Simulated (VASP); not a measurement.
# AlC3 (Pm-3m) in VASP: notebook, part 2 of 2

VASP 6.6.1. The steps go on from the part before.

## (3) Relaxation of cell and atoms, PBE

INCAR reads:

```
PREC = Accurate
ENCUT = 600
EDIFF = 1E-7
ISMEAR = -1
SIGMA = 0.05
LREAL = False
LASPH = True
NELM = 120
ALGO = Normal
ISIF = 3
LWAVE = False
LCHARG = False
GGA = PE
IBRION = 2
NSW = 60
EDIFFG = -0.01
GGA_COMPAT = False
NELMIN = 4
```

KPOINTS reads:

```
regular mesh
0
Gamma
  8 8 8
```

POSCAR reads:

```
AlC3
1.0
    3.2100000000      0.0000000000      0.0000000000
    0.0000000000      3.2100000000      0.0000000000
    0.0000000000      0.0000000000      3.2100000000
Al C
1 3
Direct
    0.0000000000      0.0000000000      0.0000000000
    0.0000000000      0.5000000000      0.5000000000
    0.5000000000      0.0000000000      0.5000000000
    0.5000000000      0.5000000000      0.0000000000
```

Potentials or basis: VASP PAW PBE potentials, release 64 (Al, C).

Started as:

```sh
cat potpaw_PBE.64/Al/POTCAR potpaw_PBE.64/C/POTCAR > POTCAR
mpirun -np 1 vasp_std > vasp.out
```

OUTCAR:

```text
PREC = Accurate
   ENCUT = 600
   EDIFF = 1E-7
   ISMEAR = -1
   LREAL = False
   LASPH = True
   NELM = 120
   ISIF = 3
   GGA = PE
   IBRION = 2
   NSW = 60
   EDIFFG = -0.01
   NELMIN = 4

 ion  position               nearest neighbor table
   1  0.000  0.000  0.000-   2 2.27   3 2.27   4 2.27   2 2.27   3 2.27   2 2.27   4 2.27   2 2.27
                             3 2.27   4 2.27   3 2.27   4 2.27
   2  0.000  0.500  0.500-   1 2.27   1 2.27   1 2.27   1 2.27
   3  0.500  0.000  0.500-   1 2.27   1 2.27   1 2.27   1 2.27
   4  0.500  0.500  0.000-   1 2.27   1 2.27   1 2.27   1 2.27

  LATTYP: Found a simple cubic cell.
 ALAT       =     3.2100000000

  Lattice vectors:

 A1 = (   3.2100000000,   0.0000000000,   0.0000000000)
 A2 = (   0.0000000000,   3.2100000000,   0.0000000000)
 A3 = (   0.0000000000,   0.0000000000,   3.2100000000)

Analysis of symmetry for initial positions (statically):
=====================================================================
 Subroutine PRICEL returns:
 Original cell was already a primitive cell.

 Routine SETGRP: Setting up the symmetry group for a
 simple cubic supercell.

 Subroutine GETGRP returns: Found 48 space group operations
 (whereof 48 operations were pure point group operations)
 out of a pool of 48 trial point group operations.

The static configuration has the point symmetry O_h .

Analysis of symmetry for dynamics (positions and initial velocities):
=====================================================================
 Subroutine PRICEL returns:
 Original cell was already a primitive cell.

 Routine SETGRP: Setting up the symmetry group for a
 simple cubic supercell.

 Subroutine GETGRP returns: Found 48 space group operations
 (whereof 48 operations were pure point group operations)
 out of a pool of 48 trial point group operations.

[... 132 lines left out ...]
   IVDW    =     0    specifies the selected vdW correction
   LEPSILON=     F    determine dielectric tensor
   LRPA    =     F    only Hartree local field effects (RPA)
 conjugate gradient relaxation of ions
 non-spin polarized calculation
  energy-cutoff  :      600.00
  volume of cell :       33.08
 maximum number of plane-waves:      1141
 NGX is ok and might be reduce to    28

 number of electron      15.0000000 magnetization

 Free energy of the ion-electron system (eV)
  ---------------------------------------------------
  ext. energy  EPLUGINS =         0.00000000
  ---------------------------------------------------
  free energy    TOTEN  =       -20.58649321 eV

  energy without entropy =      -20.56749671  energy(sigma->0) =      -20.57699496

 E-fermi :   9.2253     XC(G=0): -12.2551

 val. band max:        9.2229107303   @ k =   0.2500   0.0000   0.0000
 cond. band min:       9.2387225795   @ k =   0.3750   0.3750   0.1250
 fundamental gap:      0.0158118492
 Fermi energy:         9.2253215241

 k-point     1 :       0.0000    0.0000    0.0000
  band No.  band energies     occupation
      1      -8.2482      2.00000
      2       2.5923      2.00000
      3       2.5923      2.00000
      4       3.2727      2.00000
      5       3.2727      2.00000
      6       3.2727      2.00000
      7      10.5832      0.00000
      8      10.5832      0.00000
      9      10.5832      0.00000
     10      11.1585      0.00000
     11      13.5372      0.00000
[... 309 lines left out ...]
 k-point    24 :       0.5000    0.3750    0.1250
  band No.  band energies     occupation
      1      -3.8323      2.00000
      2      -3.0116      2.00000
      3      -1.0198      2.00000
      4       1.1366      2.00000
      5       4.9939      2.00000
      6       5.8944      2.00000
      7       7.5110      2.00000
      8       9.7498      0.00006
      9      10.6166      0.00000
     10      11.7962      0.00000
     11      13.2248      0.00000

 [... further k-points ...]

------------------------ aborting loop because EDIFF is reached ----------------------------------------

  FORCE on cell =-STRESS in cart. coord.  units (eV):
  Direction    XX          YY          ZZ          XY          YZ          ZX
  --------------------------------------------------------------------------------------
  -------------------------------------------------------------------------------------
  Total       -0.0003592     -0.0003592     -0.0003592     -0.0000000      0.0000000     -0.0000000
  in kB       -0.0173971     -0.0173971     -0.0173971     -0.0000000      0.0000000     -0.0000000
  external PRESSURE =      -0.0173971 kB  Pullay stress =       0.0000000 kB

 VOLUME and BASIS-vectors are now :
 -----------------------------------------------------------------------------
  energy-cutoff  :      600.00
  volume of cell :       33.08
      direct lattice vectors                 reciprocal lattice vectors
     3.210000000  0.000000000  0.000000000     0.311526480  0.000000000  0.000000000
     0.000000000  3.210000000  0.000000000     0.000000000  0.311526480  0.000000000
     0.000000000  0.000000000  3.210000000     0.000000000  0.000000000  0.311526480

 POSITION                                       TOTAL-FORCE (eV/Angst)
 -----------------------------------------------------------------------------------
      0.00000      0.00000      0.00000         0.000000      0.000000      0.000000
      0.00000      1.60500      1.60500         0.000000      0.000000      0.000000
      1.60500      0.00000      1.60500         0.000000      0.000000      0.000000
      1.60500      1.60500      0.00000         0.000000      0.000000      0.000000
 -----------------------------------------------------------------------------------
    total drift:                                0.000000      0.000000      0.000000

  FREE ENERGIE OF THE ION-ELECTRON SYSTEM (eV)
  ---------------------------------------------------
  free  energy   TOTEN  =       -20.5864932146 eV

  energy  without entropy=      -20.5674967078  energy(sigma->0) =      -20.57699496

 reached required accuracy - stopping structural energy minimisation
```

CONTCAR:

```text
AlC3
   1.00000000000000
     3.2100000000000000    0.0000000000000000    0.0000000000000000
     0.0000000000000000    3.2100000000000000    0.0000000000000000
     0.0000000000000000    0.0000000000000000    3.2100000000000000
  Al              C
     1     3
Direct
     0.0000000000000000    0.0000000000000000    0.0000000000000000
     0.0000000000000000    0.5000000000000000    0.5000000000000000
     0.5000000000000000    0.0000000000000000    0.5000000000000000
     0.5000000000000000    0.5000000000000000    0.0000000000000000

  0.00000000E+00  0.00000000E+00  0.00000000E+00
  0.00000000E+00  0.00000000E+00  0.00000000E+00
  0.00000000E+00  0.00000000E+00  0.00000000E+00
  0.00000000E+00  0.00000000E+00  0.00000000E+00
```

It took 13 s on 1 thread of Intel Xeon 8481C, shared host; peak memory 0.16 GiB.

Results:

```
Free energy             : -20.5865 eV
Pressure after relaxing : 0.0 GPa
Band gap on the k mesh  : zero (an odd number of electrons rules out a gap without spin polarisation)
```

Final structure:
```
Al C
1.0
     3.21000    0.00000    0.00000
     0.00000    3.21000    0.00000
     0.00000    0.00000    3.21000
Al C
1 3
Direct
  0.00000 0.00000 0.00000
  0.00000 0.50000 0.50000
  0.50000 0.00000 0.50000
  0.50000 0.50000 0.00000
```

Caveat: the relaxation stopped at its first step, so nothing moved; an odd number of electrons without spin polarisation forces a metal; a magnetic or distorted state may lie lower.

## (4) Single point, PBE

INCAR reads:

```
  ALGO = Normal
  EDIFF = 1E-6
  ENCUT = 600
  GGA = PE
  GGA_COMPAT = False
  ISIF = 2
  ISMEAR = -1
  LASPH = True
  LCHARG = False
  LREAL = False
  LWAVE = False
  NBANDS = 16
  NELM = 120
  PREC = Accurate
  SIGMA = 0.05
```

KPOINTS reads:

```
k-points
0
Gamma
  8 8 8
```

POSCAR reads:

```
AlC3
1.0
    3.2102649230      0.0000000000      0.0000000000
    0.0000000000      3.2102649230      0.0000000000
    0.0000000000      0.0000000000      3.2102649230
Al C
1 3
Direct
    0.0000000000      0.0000000000      0.0000000000
    0.0000000000      0.5000000000      0.5000000000
    0.5000000000      0.0000000000      0.5000000000
    0.5000000000      0.5000000000      0.0000000000
```

Potentials or basis: VASP PAW PBE potentials, release 64 (Al, C).

Started as:

```sh
cat potpaw_PBE.64/Al/POTCAR potpaw_PBE.64/C/POTCAR > POTCAR
mpirun -np 1 vasp_std > vasp.out
```

OUTCAR:

```text
EDIFF = 1E-6
   ENCUT = 600
   GGA = PE
   ISIF = 2
   ISMEAR = -1
   LASPH = True
   LREAL = False
   NELM = 120
   PREC = Accurate

 ion  position               nearest neighbor table
   1  0.000  0.000  0.000-   2 2.27   3 2.27   4 2.27   2 2.27   3 2.27   2 2.27   4 2.27   2 2.27
                             3 2.27   4 2.27   3 2.27   4 2.27
   2  0.000  0.500  0.500-   1 2.27   1 2.27   1 2.27   1 2.27
   3  0.500  0.000  0.500-   1 2.27   1 2.27   1 2.27   1 2.27
   4  0.500  0.500  0.000-   1 2.27   1 2.27   1 2.27   1 2.27

[... 655 lines left out ...]
  Direction    XX          YY          ZZ          XY          YZ          ZX
  --------------------------------------------------------------------------------------
  -------------------------------------------------------------------------------------
  Total       -0.0084705     -0.0084705     -0.0084705     -0.0000000     -0.0000000      0.0000000
  in kB       -0.4102033     -0.4102033     -0.4102033     -0.0000000     -0.0000000      0.0000000
  external PRESSURE =      -0.4102033 kB  Pullay stress =       0.0000000 kB

 VOLUME and BASIS-vectors are now :
 -----------------------------------------------------------------------------
  energy-cutoff  :      600.00
  volume of cell :       33.08
      direct lattice vectors                 reciprocal lattice vectors
     3.210264923  0.000000000  0.000000000     0.311500771  0.000000000  0.000000000
     0.000000000  3.210264923  0.000000000     0.000000000  0.311500771  0.000000000
     0.000000000  0.000000000  3.210264923     0.000000000  0.000000000  0.311500771

 POSITION                                       TOTAL-FORCE (eV/Angst)
 -----------------------------------------------------------------------------------
      0.00000      0.00000      0.00000         0.000000      0.000000      0.000000
      0.00000      1.60513      1.60513         0.000000      0.000000      0.000000
      1.60513      0.00000      1.60513         0.000000      0.000000      0.000000
      1.60513      1.60513      0.00000         0.000000      0.000000      0.000000
 -----------------------------------------------------------------------------------
    total drift:                                0.000000      0.000000      0.000000

  FREE ENERGIE OF THE ION-ELECTRON SYSTEM (eV)
  ---------------------------------------------------
  free  energy   TOTEN  =       -20.5864921016 eV

  energy  without entropy=      -20.5674872245  energy(sigma->0) =      -20.57698966
```

Run time: 16 s. Hardware: 1 thread of Intel Xeon 8481C, shared host; peak memory 0.16 GiB.

Results:

* Free energy: -20.5865 eV
* Pressure: 0.0 GPa
* Band gap on the k mesh: zero (an odd number of electrons rules out a gap without spin polarisation)

Caveat: an odd number of electrons without spin polarisation forces a metal; a magnetic or distorted state may lie lower.

## (5) Relaxation of cell and atoms, PBE

This run uses another cell than the first one, of 10.72 Å³/atom.

INCAR reads:

```
SYSTEM = AlC3
PREC = Accurate
ENCUT = 600
EDIFF = 1E-7
ISMEAR = -1
SIGMA = 0.05
LREAL = .FALSE.
LASPH = .TRUE.
NELM = 120
ALGO = Normal
ISIF = 3
LWAVE = .FALSE.
LCHARG = .FALSE.
GGA = PE
IBRION = 2
NSW = 60
EDIFFG = -0.01
GGA_COMPAT = .FALSE.
NELMIN = 4
```

KPOINTS reads:

```
regular mesh
0
G
  7 7 7
  0 0 0
```

POSCAR reads:

```
AlC3
1.0
    3.5000000000      0.0000000000      0.0000000000
    0.0000000000      3.5000000000      0.0000000000
    0.0000000000      0.0000000000      3.5000000000
Al C
1 3
Direct
    0.0000000000      0.0000000000      0.0000000000
    0.5000000000      0.0000000000      0.0000000000
    0.0000000000      0.0000000000      0.5000000000
    0.0000000000      0.5000000000      0.0000000000
```

Started as:

```sh
cat potpaw_PBE.64/Al/POTCAR potpaw_PBE.64/C/POTCAR > POTCAR
mpirun -np 1 vasp_std > vasp.out
```

It took 21 s on 1 thread of Intel Xeon 8481C, shared host; peak memory 0.15 GiB.

It converged, with:

* Free energy: -18.6426 eV
* Relaxed volume: 15.20 Å³/atom
* Relaxed cell: a = 3.932 Å, b = 3.932 Å, c = 3.932 Å, α = 90.00°, β = 90.00°, γ = 90.00°
* Space group after relaxing (to 0.1 Å): Pm-3m (No. 221)
* Energy gained by relaxing: 632.0 meV/atom
* Ionic steps: 5
* Pressure after relaxing: 0.0 GPa
* Band gap on the k mesh: zero (an odd number of electrons rules out a gap without spin polarisation)

Step by step:
| step | energy change (eV) | largest force (eV/Å) | pressure (GPa) | volume (Å³) |
| --- | --- | --- | --- | --- |
| 1 | 0.0000 | 0.0000 | 59.43 | 42.88 |
| 2 | -2.0485 | 0.0000 | -11.34 | 72.58 |
| 3 | -2.5278 | 0.0000 | 0.40 | 60.54 |
| 4 | -2.5280 | 0.0000 | -0.18 | 60.94 |
| 5 | -2.5281 | 0.0000 | 0.03 | 60.79 |

Final structure:
```
Al C
1.0
     3.93202    0.00000    0.00000
     0.00000    3.93202    0.00000
     0.00000    0.00000    3.93202
Al C
1 3
Direct
  0.00000 0.00000 0.00000
  0.50000 0.00000 0.00000
  0.00000 0.00000 0.50000
  0.00000 0.50000 0.00000
```

Levels at points of the mesh, in eV from the Fermi level:
```
           k point  band 5  band 6  band 7  band 8  band 9  band 10
(0.00, 0.00, 0.00)   -3.79   -3.79    1.48    1.48    1.48     2.09
```

Caveat: the volume moved by over 15 % at a fixed basis, so the end points are rough; an odd number of electrons without spin polarisation forces a metal; a magnetic or distorted state may lie lower.

## (6) The runs side by side

```csv
task,cell,k mesh,gap on the mesh (eV),pressure (GPa)
single point,"a = 3.210 Å, 4 atoms, atomic positions A",8 × 8 × 8,none,0.0
relaxation of cell and atoms,"relaxed from a = 3.210 Å, 4 atoms, atomic positions A",8 × 8 × 8,none,0.0
relaxation of cell and atoms,"relaxed from a = 3.500 Å, 4 atoms, atomic positions B",7 × 7 × 7,none,0.0
```

Alike in all rows: level PBE; potentials or basis VASP PAW PBE potentials, release 64 (Al, C); no spin polarisation; cutoff (eV) 600; smearing fermi-dirac 0.05 eV.

Caveats: an odd number of electrons without spin polarisation forces a metal; a magnetic or distorted state may lie lower; the relaxation stopped at its first step, so nothing moved (at least some runs); the volume moved by over 15 % at a fixed basis, so the end points are rough (at least some runs).

Absolute energies hang on the potentials; compare differences alone.

The gap in the log of VASP goes by the Fermi energy; the results here count the filled bands.